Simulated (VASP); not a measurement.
Input of a VASP 6.6.1 run:

File INCAR:

```
PREC = Accurate
ENCUT = 520
EDIFF = 1E-6
ISMEAR = 0
SIGMA = 0.1
LREAL = F
LASPH = T
NELM = 100
ALGO = Normal
ISIF = 2
LWAVE = F
LCHARG = F
GGA = PS
NBANDS = 19
```

KPOINTS

```
regular mesh
0
Gamma
  14 14 14
```

File POSCAR:

```
Cr
1.0
    2.9268602757      0.0000000000      0.0000000000
    0.0000000000      2.9268602757      0.0000000000
    0.0000000000      0.0000000000      2.7569456157
Cr
2
Direct
    0.0000000000      0.0000000000      0.0000000000
    0.5000000000      0.5000000000      0.5000000000
```

Potentials or basis: VASP PAW PBE potentials, release 64 (Cr_pv).

Launch:

```console
$ cat potpaw_PBE.64/Cr_pv/POTCAR > POTCAR
$ mpirun -np 1 vasp_std > vasp.out
```

What does it give for the pressure?

-14.3 GPa.

Estimate the band gap on the k mesh.

zero (band 12 reaches 11.60 eV, above the bottom of band 13 at 9.93 eV).

Stress tensor (GPa, compression positive):
```
-21.14   0.00   0.00
  0.00 -21.14   0.00
  0.00   0.00  -0.54
```

Caveat: the cell differs from its parent crystal (biaxial strain in the a-b plane: +4.0 %, then relaxed in part); the PAW data sets were made with another functional, which shifts forces and pressure a little; the run has no spin polarisation. Spin polarisation is off, so any magnetic state and its effect on volume and gap are missing.

The PBEsol single point behind this (2 atoms in its input) took 51 s on one MPI rank of Intel Xeon Platinum 8488C (Sapphire Rapids). The host was shared, so the time is rough.
